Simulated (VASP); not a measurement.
# AlSi8O16 (a cell with a defect) in VASP: single point with PBE

Aim: the single point of AlSi8O16 (a cell with a defect) with PBE.

Program: VASP 6.6.1. These are calculated values, not measurements. Logs are shortened: lines on timing, memory, paths and dates and some standing lists are left out, and cuts for length are marked.

## 1. The cell of the first run

The cell holds a defect, 25 atoms: a = 8.726 Å, b = 8.726 Å, c = 7.186 Å, α = 65.69°, β = 65.69°, γ = 48.63°.

## 2. Single point, PBE

INCAR reads:

```
ALGO     = Normal         # electronic algorithm
EDIFF    = 1E-6           # SCF threshold, eV
ENCUT    = 520            # plane-wave cutoff, eV
GGA      = PE             # functional
GGA_COMPAT= False        
ISIF     = 2              # what is computed and relaxed
ISMEAR   = -1             # smearing method
LASPH    = True           # aspherical terms in the spheres
LCHARG   = False          # write CHGCAR
LREAL    = False          # projectors in reciprocal space
LWAVE    = False          # write WAVECAR
NBANDS   = 84             # bands
NELECT   = 130.0        
NELM     = 120            # most SCF steps
PREC     = Accurate       # precision mode
SIGMA    = 0.01           # smearing width, eV
```

KPOINTS reads:

```
k-points
0
Gamma
  1 1 1
```

POSCAR reads:

```
AlSi8O16
1.0
    0.0000000000      5.0813926894      7.0944098913
    5.0813926894      0.0000000000      7.0944098913
    5.0813926894      5.0813926894      0.0000000000
Si O Al
8 16 1
Direct
    0.2586450027      0.2482970879      0.4505660522
    0.7434955223      0.7508657050      0.9570766099
    0.0803528401      0.6630154473      0.1298511535
    0.5777538156      0.1695514955      0.6256706004
    0.4247133724      0.8298192649      0.3720455257
    0.9213780994      0.3362111284      0.8722340274
    0.0007711154      0.0000073594      0.2858734019
    0.5009081912      0.4993356547      0.7947193748
    0.0980411047      0.2362295270      0.6689364521
    0.5801670364      0.7339337993      0.1659655592
    0.4926866182      0.3346812448      0.7555006669
    0.9932869092      0.8316192963      0.2580183737
    0.4172438715      0.2684783674      0.4836791306
    0.8995211688      0.7652047705      1.0081542555
    0.1947740620      0.8859338275      0.3984233589
    0.7073831110      0.3748247348      0.8852696512
    0.0128287943      0.1631161867      0.0784228156
    0.5107024026      0.6614112359      0.5802796310
    0.3899117812      0.0399641421      0.3606172185
    0.8847769721      0.5474013693      0.8567883720
    0.2919760167      0.6275313499      0.9638202960
    0.8034430498      0.1195994529      0.4723842178
    0.1201061338      0.4492640294      0.2849389292
    0.6167682856      0.9563208546      0.7855012095
    0.0033238490     -0.0018728414      0.7090635409
```

Potentials or basis: VASP PAW PBE potentials, release 64 (Si, O, Al).

On the command line:

```bash
cat potpaw_PBE.64/Si/POTCAR potpaw_PBE.64/O/POTCAR potpaw_PBE.64/Al/POTCAR > POTCAR
mpirun -np 1 vasp_gam > vasp.out
```

OUTCAR:

```text
EDIFF = 1E-6
   ENCUT = 520
   GGA = PE
   ISIF = 2
   ISMEAR = -1
   LASPH = True
   LREAL = False
   NELECT = 130.0
   NELM = 120
   PREC = Accurate

 ion  position               nearest neighbor table
   1  0.259  0.248  0.451-  23 1.62  13 1.62  19 1.62   9 1.64   4 3.07   3 3.08   5 3.13
   2  0.743  0.751  0.957-  20 1.62  24 1.62  10 1.62  14 1.64   5 3.07   6 3.08   4 3.13
   3  0.080  0.663  0.130-  23 1.61  12 1.63  21 1.63  14 1.64   1 3.08   7 3.12  25 3.15
   4  0.578  0.170  0.626-  13 1.61  11 1.62  24 1.62  22 1.66   1 3.07   2 3.13   8 3.14  25 3.18

   5  0.425  0.830  0.372-  10 1.61  18 1.62  19 1.62  15 1.66   2 3.07   1 3.13   8 3.15  25 3.16

   6  0.921  0.336  0.872-  20 1.61  17 1.63  16 1.63   9 1.64   2 3.08   7 3.12  25 3.16
   7  0.001  0.000  0.286-  17 1.61  12 1.61  22 1.65  15 1.66  25 3.04   6 3.12   3 3.12
   8  0.501  0.499  0.795-  11 1.62  18 1.62  16 1.63  21 1.63   4 3.14   5 3.15
   9  0.098  0.236  0.669-   1 1.64   6 1.64  25 2.58
  10  0.580  0.734  0.166-   5 1.61   2 1.62
  11  0.493  0.335  0.756-   4 1.62   8 1.62
  12  0.993  0.832  0.258-   7 1.61   3 1.63
  13  0.417  0.268  0.484-   4 1.61   1 1.62
  14  0.900  0.765  0.008-   2 1.64   3 1.64  25 2.61
  15  0.195  0.886  0.398-   7 1.66   5 1.66  25 2.30
  16  0.707  0.375  0.885-   8 1.63   6 1.63
  17  0.013  0.163  0.078-   7 1.61   6 1.63
  18  0.511  0.661  0.580-   5 1.62   8 1.62
  19  0.390  0.040  0.361-   5 1.62   1 1.62
  20  0.885  0.547  0.857-   6 1.61   2 1.62
  21  0.292  0.628  0.964-   8 1.63   3 1.63
  22  0.803  0.120  0.472-   7 1.65   4 1.66  25 2.36
  23  0.120  0.449  0.285-   3 1.61   1 1.62
  24  0.617  0.956  0.786-   4 1.62   2 1.62
  25  0.003  0.998  0.709-  15 2.30  22 2.36   9 2.58  14 2.61   7 3.04   3 3.15   6 3.16   5 3.16
                             4 3.18

  LATTYP: Found a body centered tetragonal cell.
 ALAT       =     7.1861744571
 C/A-ratio  =     1.9744608021

  Lattice vectors:

 A1 = (  -5.0813926894,   0.0000000000,   7.0944098913)
 A2 = (   5.0813926894,   0.0000000000,   7.0944098913)
 A3 = (   0.0000000000,   5.0813926894,  -7.0944098913)

Analysis of symmetry for initial positions (statically):
=====================================================================
 Subroutine PRICEL returns:
 Original cell was already a primitive cell.

 Routine SETGRP: Setting up the symmetry group for a
 body centered tetragonal supercell.

 Subroutine GETGRP returns: Found  1 space group operations
 (whereof  1 operations were pure point group operations)
 out of a pool of 16 trial point group operations.

The static configuration has the point symmetry C_1 .

Analysis of symmetry for dynamics (positions and initial velocities):
=====================================================================
 Subroutine PRICEL returns:
 Original cell was already a primitive cell.

 Routine SETGRP: Setting up the symmetry group for a
 body centered tetragonal supercell.

 Subroutine GETGRP returns: Found  1 space group operations
 (whereof  1 operations were pure point group operations)
 out of a pool of 16 trial point group operations.

The dynamic configuration has the point symmetry C_1 .

 Subroutine INISYM returns: Found  1 space group operations
 (whereof  1 operations are pure point group operations),
 and found     1 'primitive' translations

----------------------------------------------------------------------------------------

                                     Primitive cell

  volume of cell :     366.3632

  direct lattice vectors                    reciprocal lattice vectors
     0.000000000  5.081392689  7.094409891    -0.098398221  0.098398221  0.070478025
     5.081392689  0.000000000  7.094409891     0.098398221 -0.098398221  0.070478025
     5.081392689  5.081392689  0.000000000     0.098398221  0.098398221 -0.070478025

  length of vectors
     8.726465686  8.726465686  7.186174457     0.155985806  0.155985806  0.155985806

  position of ions in fractional coordinates (direct lattice)
     0.258645003  0.248297088  0.450566052
     0.743495522  0.750865705  0.957076610
     0.080352840  0.663015447  0.129851153
     0.577753816  0.169551496  0.625670600
     0.424713372  0.829819265  0.372045526
     0.921378099  0.336211128  0.872234027
[... 17 lines left out ...]
     0.616768286  0.956320855  0.785501209
     0.003323849  0.998127159  0.709063541

  ion indices of the primitive-cell ions
   primitive index   ion index
                 1           1
                 2           2
                 3           3
                 4           4
                 5           5
                 6           6
[... 17 lines left out ...]
                24          24
                25          25

----------------------------------------------------------------------------------------

 KPOINTS: k-points

Automatic generation of k-mesh.
 Grid dimensions read from file:
 generate k-points for:    1    1    1

 Generating k-lattice:

  Cartesian coordinates                     Fractional coordinates (reciprocal lattice)
    -0.098398221  0.098398221  0.070478025     1.000000000  0.000000000  0.000000000
     0.098398221 -0.098398221  0.070478025     0.000000000  1.000000000  0.000000000
     0.098398221  0.098398221 -0.070478025    -0.000000000 -0.000000000  1.000000000

  Length of vectors
     0.155985806  0.155985806  0.155985806

  Shift w.r.t. Gamma in fractional coordinates (k-lattice)
     0.000000000  0.000000000  0.000000000

 Subroutine IBZKPT returns following result:
 ===========================================

 Found      1 irreducible k-points:

 Following reciprocal coordinates:
            Coordinates               Weight
  0.000000  0.000000  0.000000      1.000000
   k-points           NKPTS =      1   k-points in BZ     NKDIM =      1   number of bands    NBANDS=     84
   number of dos      NEDOS =    301   number of ions     NIONS =     25
   total plane-waves  NPLWV = 264600
   dimension x,y,z NGX =    70 NGY =   70 NGZ =   54
   dimension x,y,z NGXF=   140 NGYF=  140 NGZF=  108
   ions per type =               8  16   1
   NGX,Y,Z   is equivalent  to a cutoff of  13.34, 13.34, 12.49 a.u.
   NGXF,Y,Z  is equivalent  to a cutoff of  26.67, 26.67, 24.98 a.u.
 SYSTEM =  unknown system
   PREC   = accura    normal or accurate (medium, high low for compatibility)
   ISTART =      0    job   : 0-new  1-cont  2-samecut
   ICHARG =      2    charge: 1-file 2-atom 10-const
   ISPIN  =      1    spin polarized calculation?
   LNONCOLLINEAR =      F non collinear calculations
   LSORBIT =      F    spin-orbit coupling
   LASPH  =      T    aspherical Exc in radial PAW
   ENCUT  =  520.0 eV  38.22 Ry    6.18 a.u.  16.23 16.23 13.36*2*pi/ulx,y,z
   NELM   =    120;   NELMIN=  2; NELMDL= -5     # of ELM steps
   EDIFF  = 0.1E-05   stopping-criterion for ELM
   LREAL  =      F    real-space projection
   EDIFFG = 0.1E-04   stopping-criterion for IOM
   NSW    =      0    number of steps for IOM
   IBRION =     -1    ionic relax: 0-MD 1-quasi-New 2-CG
   NFREE  =      0    steps in history (QN), initial steepest desc. (CG)
   ISIF   =      2    stress and relaxation
   ISYM   =      2    0-nonsym 1-usesym 2-fastsym
   POTIM  = 0.5000    time-step for ionic-motion
   TEBEG  =    0.0;   TEEND  =   0.0 temperature during run
   PSTRESS=    0.0 pullay stress
   NELECT =     130.0000    total number of electrons
   NUPDOWN=      -1.0000    fix difference up-down
   EMIN   =  10.00;   EMAX   =-10.00  energy-range for DOS
   EFERMI =   0.00;   METHOD = LEGACY
   ISMEAR =    -1;   SIGMA  =   0.01  broadening in eV -4-tet -1-fermi 0-gaus
   EFERMI_NEDOS =   21; number of points for ismear=-14 and -15
   IALGO  =     38    algorithm
   IMIX   =      4    mixing-type and parameters
     AMIX     =   0.40;   BMIX     =  1.00
     AMIX_MAG =   1.60;   BMIX_MAG =  1.00
  volume/ion in A,a.u.               =      14.65        98.89
  Fermi-wavevector in a.u.,A,eV,Ry     =   1.159005  2.190202 18.276609  1.343293
  Thomas-Fermi vector in A             =   2.295602
   LORBIT       =      0    0 simple, 1 ext, 2 COOP (PROOUT), +10 PAW based schemes
   GGA     = PE    functional components
   LHFCALC =     F    Hartree Fock is set to
   AEXX    =    0.0000 exact exchange contribution
   IVDW    =     0    specifies the selected vdW correction
   LEPSILON=     F    determine dielectric tensor
   LRPA    =     F    only Hartree local field effects (RPA)
 non-spin polarized calculation
  energy-cutoff  :      520.00
  volume of cell :      366.36
 maximum number of plane-waves:      4932
 NGX is ok and might be reduce to    70

 number of electron     130.0000003 magnetization

 Free energy of the ion-electron system (eV)
  ---------------------------------------------------
  ext. energy  EPLUGINS =         0.00000000
  ---------------------------------------------------
  free energy    TOTEN  =      -194.80190072 eV

  energy without entropy =     -194.80190072  energy(sigma->0) =     -194.80190072

 E-fermi :   2.6125     XC(G=0):  -8.4000

 val. band max:        2.3323341363   @ k =   0.0000   0.0000   0.0000
 cond. band min:       6.4021463000   @ k =   0.0000   0.0000   0.0000
 fundamental gap:      4.0698121637
 Fermi energy:         2.6124947285

 k-point     1 :       0.0000    0.0000    0.0000
  band No.  band energies     occupation
      1     -19.1675      2.00000
      2     -18.4670      2.00000
      3     -18.2967      2.00000
      4     -18.2339      2.00000
      5     -18.1890      2.00000
      6     -18.1673      2.00000
[... 69 lines left out ...]
     76       9.5435      0.00000
     77       9.5974      0.00000
 [bands above 77 left out]

------------------------ aborting loop because EDIFF is reached ----------------------------------------

  FORCE on cell =-STRESS in cart. coord.  units (eV):
  Direction    XX          YY          ZZ          XY          YZ          ZX
  --------------------------------------------------------------------------------------
  -------------------------------------------------------------------------------------
  Total       -3.9193286     -3.6843085     -2.4679833      0.3128220     -1.1910285      0.9927124
  in kB      -17.1399864    -16.1121977    -10.7929708      1.3680315     -5.2085993      4.3413245
  external PRESSURE =     -14.6817183 kB  Pullay stress =       0.0000000 kB

 VOLUME and BASIS-vectors are now :
 -----------------------------------------------------------------------------
  energy-cutoff  :      520.00
  volume of cell :      366.36
      direct lattice vectors                 reciprocal lattice vectors
     0.000000000  5.081392689  7.094409891    -0.098398221  0.098398221  0.070478025
     5.081392689  0.000000000  7.094409891     0.098398221 -0.098398221  0.070478025
     5.081392689  5.081392689  0.000000000     0.098398221  0.098398221 -0.070478025

 POSITION                                       TOTAL-FORCE (eV/Angst)
 -----------------------------------------------------------------------------------
      3.55120      3.60378      3.59645        -0.034483     -0.015518      0.038757
      8.67873      8.64127     10.60161        -0.025992     -0.049631     -0.059999
      4.02887      1.06813      5.27376         0.052451      0.035792     -0.033112
      4.04084      6.11507      5.30169         0.027666     -0.046415     -0.025571
      6.10715      4.04864      8.90017        -0.058533      0.039844      0.059941
      6.14058      9.11405      8.92185         0.034738      0.038325      0.013921
[... 17 lines left out ...]
      8.85088      7.12548     11.16014         0.004552      0.023186      0.010637
      8.67491      3.61992      7.10470        -0.023210     -0.066407      0.005310
 -----------------------------------------------------------------------------------
    total drift:                               -0.000493      0.000555     -0.000647

  FREE ENERGIE OF THE ION-ELECTRON SYSTEM (eV)
  ---------------------------------------------------
  free  energy   TOTEN  =      -194.8019007218 eV

  energy  without entropy=     -194.8019007218  energy(sigma->0) =     -194.80190072
```

It took 86 s on 1 thread of Intel Xeon 8481C, shared host; peak memory 0.54 GiB.

What came out:

```
Free energy   : -194.8019 eV
Largest force : 0.154 eV/Å
```

Forces in eV/Å, atoms in the order of the input:
```
Si  -0.034 -0.016  0.039
Si  -0.026 -0.050 -0.060
Si   0.052  0.036 -0.033
Si   0.028 -0.046 -0.026
Si  -0.059  0.040  0.060
Si   0.035  0.038  0.014
Si  -0.024 -0.027 -0.002
Si   0.004  0.014  0.005
O   -0.028 -0.004 -0.117
O    0.008  0.003  0.000
O   -0.028  0.001  0.011
O   -0.023 -0.020  0.013
O    0.012  0.001  0.013
O   -0.005 -0.013  0.119
O    0.133  0.030 -0.071
O   -0.036 -0.008 -0.021
O   -0.039 -0.008 -0.005
O   -0.008 -0.021 -0.014
O    0.022 -0.001 -0.012
O    0.009  0.002  0.024
O   -0.018 -0.060  0.026
O    0.061  0.137  0.034
O   -0.017  0.015 -0.012
O    0.005  0.023  0.011
Al  -0.023 -0.066  0.005
```

Levels at points of the mesh, in eV from the Fermi level:
| k point | band 61 | band 62 | band 63 | band 64 | band 65 | band 66 | band 67 | band 68 | band 69 | band 70 |
| --- | --- | --- | --- | --- | --- | --- | --- | --- | --- | --- |
| (0.00, 0.00, 0.00) | -2.99 | -2.75 | -2.65 | -2.40 | -0.28 | 3.79 | 4.02 | 4.14 | 4.52 | 6.21 |

Caveat: the k points lie up to 0.98 Å⁻¹ apart, too coarse for converged energies, forces and pressures; the cell carries a net charge on a neutralising background, which shifts energy and pressure; the cell is charged against a uniform background, so pressure and absolute levels hang on convention.
